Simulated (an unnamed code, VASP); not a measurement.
**AgBr: VASP beside the unnamed code**

```xyz
2
Lattice="0.0000 2.8509 2.8509 2.8509 0.0000 2.8509 2.8509 2.8509 0.0000" Properties=species:S:1:pos:R:3 pbc="T T T"
Ag    0.0000    0.0000    0.0000
Br    2.8509    2.8509    2.8509
```

Change from the starting cell: volume scaled by 0.98.

Alike in both runs: task single point; functional PBE; k mesh 8 × 8 × 8; occupations fermi-dirac, width 0.05 eV; no spin polarisation.

|  | VASP | unnamed code |
| --- | --- | --- |
| version | VASP 6.6.1 | unnamed code |
| potentials or method | VASP PAW PBE potentials, release 64 (Ag, Br), cutoff 500 eV | all-electron LAPW, scalar-relativistic |

```csv
,VASP,unnamed code,unnamed code less VASP
gap on the k mesh at the Fermi level (eV),0.67,0.67,+0.002
least direct gap on the mesh (eV),2.68,2.68,+0.002
pressure (GPa),3.4,3.4,+0.04
```

The unnamed code ran all-electron here, and VASP with PAW potentials.

Cost of the runs:

|  | VASP | unnamed code |
| --- | --- | --- |
| wall time | not given | 10 s |
| run on | 1 core | 1 thread |
| processor | AMD EPYC 9R45 (Zen 5) | Arm Neoverse V1 |
| launch command | `mpirun -np 1 vasp_std > vasp.out` | `dft run input.yaml --threads 1 --pin off --max-ram 2560MiB --backend cpu --events-out ev --progress --plain --runs-dir out` |

Each run was timed once on a shared host, so it is rough. A time includes anything else that the run computed. The unnamed code was a development build. These times show the scale of the cost.
